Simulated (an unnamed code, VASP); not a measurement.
Given: the input of a run of VASP 6.6.1 on SrTe.

The input INCAR:

```
SYSTEM = SrTe
PREC = Accurate ; ENCUT = 500
EDIFF = 1E-6 ; ISMEAR = -1
SIGMA = 0.05 ; LREAL = .False.
LASPH = .True. ; NELM = 120
ALGO = Normal ; ISIF = 2
LWAVE = .False. ; LCHARG = .False.
GGA = PE ; NBANDS = 15
GGA_COMPAT = .False.
```

File KPOINTS:

```
regular mesh
0
Gamma
  7 7 7
  0 0 0
```

POSCAR

```
SrTe
1.0
    4.0879160000      0.0000000000      0.0000000000
    0.0000000000      4.0879160000      0.0000000000
    0.0000000000      0.0000000000      4.0879160000
Te Sr
1 1
Direct
    0.5000000000      0.5000000000      0.5000000000
    0.0000000000      0.0000000000      0.0000000000
```

Potentials or basis: VASP PAW PBE potentials, release 64 (Te, Sr_sv).

Run with:

```bash
$ cat potpaw_PBE.64/Te/POTCAR potpaw_PBE.64/Sr_sv/POTCAR > POTCAR
$ mpirun -np 1 vasp_std > vasp.out
```

Problem. Translate it to the unnamed code. Potentials there: unnamed-code PAW.

Solution. As run (the cutoff follows the program's own potentials):

input.yaml

```yaml
crystal:
  lattice:
    - [4.087916, 0.0, 0.0]
    - [0.0, 4.087916, 0.0]
    - [0.0, 0.0, 4.087916]
  atoms:
    - { symbol: Te, position: [0.5, 0.5, 0.5] }
    - { symbol: Sr, position: [0.0, 0.0, 0.0] }
hamiltonian:
  xc: pbe
  pseudopotentials: { kind: paw }
kpoints:
  mp_grid: { grid: [7, 7, 7] }
scf:
  occupations: { method: fermi_dirac, width: 0.05 }
output:
  forces: true
  stress: true
  eigenvalues: true
```

Potentials or basis: unnamed-code PAW.

Launch:

```bash
$ dft run input.yaml --threads 2 --pin off --max-ram 5120MiB --backend cpu --events-out ev --progress --plain --runs-dir out
```

Both were run:

|  | VASP | unnamed code | unnamed code less VASP |
| --- | --- | --- | --- |
| gap on the k mesh at the Fermi level (eV) | 0.87 | 0.88 | +0.016 |
| least direct gap on the mesh (eV) | 0.87 | 0.88 | +0.016 |
| pressure (GPa) | 0.1 | -0.1 | -0.12 |

VASP's potentials hold 16 valence electrons a cell and the unnamed code's 26, so a difference there can come from the potentials and not from the codes.

Spin-orbit coupling is off throughout. Noted on the unnamed code's run: odd divisions of the mesh miss points on the zone boundary, where band edges often lie, so the gap on the mesh can be too wide.

Time and hardware:

- unnamed code: 0.81 s of wall time on 2 threads of an Arm Neoverse V2, started by `dft run input.yaml --threads 2 --pin off --max-ram 5120MiB --backend cpu --events-out ev --progress --plain --runs-dir out`.

Each run was timed once on a shared host, so it is rough. A time includes anything else that the run computed. The unnamed code was a development build.
